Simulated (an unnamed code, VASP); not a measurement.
**Two plane-wave programs on MgZn3O4**

INCAR

```
PREC = Accurate
ENCUT = 600
EDIFF = 1E-6
ISMEAR = 0
SIGMA = 0.1
LREAL = F
LASPH = T
NELM = 80
ALGO = Normal
ISIF = 3
LWAVE = F
LCHARG = F
GGA = PE
IBRION = 2
NSW = 90
EDIFFG = -0.04
```

KPOINTS

```
Automatic mesh
0
Gamma
  4 4 4
```

The input POSCAR:

```
MgZn3O4
1.0
    4.5982569100      0.0000000000      0.0000000000
    0.0000000000      4.5982569100      0.0000000000
    0.0000000000      0.0000000000      4.5982569100
Mg Zn O
1 3 4
Direct
    0.0000000000      0.0000000000      0.0000000000
    0.5000000000      0.0000000000      0.5000000000
    0.5000000000      0.5000000000      0.0000000000
    0.0000000000      0.5000000000      0.5000000000
    0.0000000000      0.5000000000      0.0000000000
    0.5000000000      0.5000000000      0.5000000000
    0.0000000000      0.0000000000      0.5000000000
    0.5000000000      0.0000000000      0.0000000000
```

Input for the unnamed code:

```yaml
crystal:
  lattice:
    - [4.59825691, 0.0, 0.0]
    - [0.0, 4.59825691, 0.0]
    - [0.0, 0.0, 4.59825691]
  atoms:
    - { symbol: Mg, position: [0.0, 0.0, 0.0] }
    - { symbol: Zn, position: [0.5, 0.0, 0.5] }
    - { symbol: Zn, position: [0.5, 0.5, 0.0] }
    - { symbol: Zn, position: [0.0, 0.5, 0.5] }
    - { symbol: O, position: [0.0, 0.5, 0.0] }
    - { symbol: O, position: [0.5, 0.5, 0.5] }
    - { symbol: O, position: [0.0, 0.0, 0.5] }
    - { symbol: O, position: [0.5, 0.0, 0.0] }
basis:
  ecutwfc: 420
kpoints:
  mp_grid: { grid: [4, 4, 4] }
hamiltonian:
  xc: pbe
scf:
  occupations: { method: gaussian, width: 0.1 }
  lower_state_search: "off"
output:
  forces: true
  stress: true
  eigenvalues: true
relax:
  adjacent_minimum: "off"
  f_tol: 0.04
  max_steps: 70
  cell: { stress_tol: 0.4 }
```

Alike in both runs: task relaxation of cell and atoms; functional PBE; k mesh 4 × 4 × 4; occupations gaussian, width 0.1 eV; no spin polarisation.

|  | VASP | unnamed code |
| --- | --- | --- |
| version | VASP 6.6.1 | unnamed code |
| potentials or method | VASP PAW PBE potentials, release 64 (Mg, Zn, O), cutoff 600 eV | scalar-relativistic, plane waves, PAW |
| valence electrons in the cell | 62 | 70 |

VASP gave:

| Item | Value |
| --- | --- |
| gap on the k mesh at the Fermi level, each at its own relaxed structure (eV) | 1.01 |
| relaxed volume (Å³/atom) | 10.04 |
| relaxed cell length with the largest relative difference (Å) | 4.315 |

**Question.** Estimate the unnamed code's values.

**Answer.** gap on the k mesh at the Fermi level, each at its own relaxed structure (eV): 1.04; relaxed volume (Å³/atom): 10.03; relaxed cell length with the largest relative difference (Å): 4.313.

VASP's potentials hold 62 valence electrons a cell and the unnamed code's 70, so a difference there can come from the potentials and not from the codes.

Noted on VASP's run: the volume moved by over 15 %.

How long it took:

|  | unnamed code | VASP |
| --- | --- | --- |
| wall time | 12 s | not given |
| run on | 1 thread | 1 core |
| processor | Intel Xeon 6975P-C (Granite Rapids) | Intel Xeon Platinum 8488C (Sapphire Rapids) |
| launch command | `dft run input.yaml --threads 1 --pin off --max-ram 2560MiB --backend cpu --events-out ev --progress --plain --runs-dir out` | `mpirun -np 1 vasp_std > vasp.out` |

Each time is that of a single run on a host shared with other jobs, which can slow it. The unnamed code's time covers its whole relaxation, of 7 steps. The unnamed code was a development build. These times show the scale of the cost.
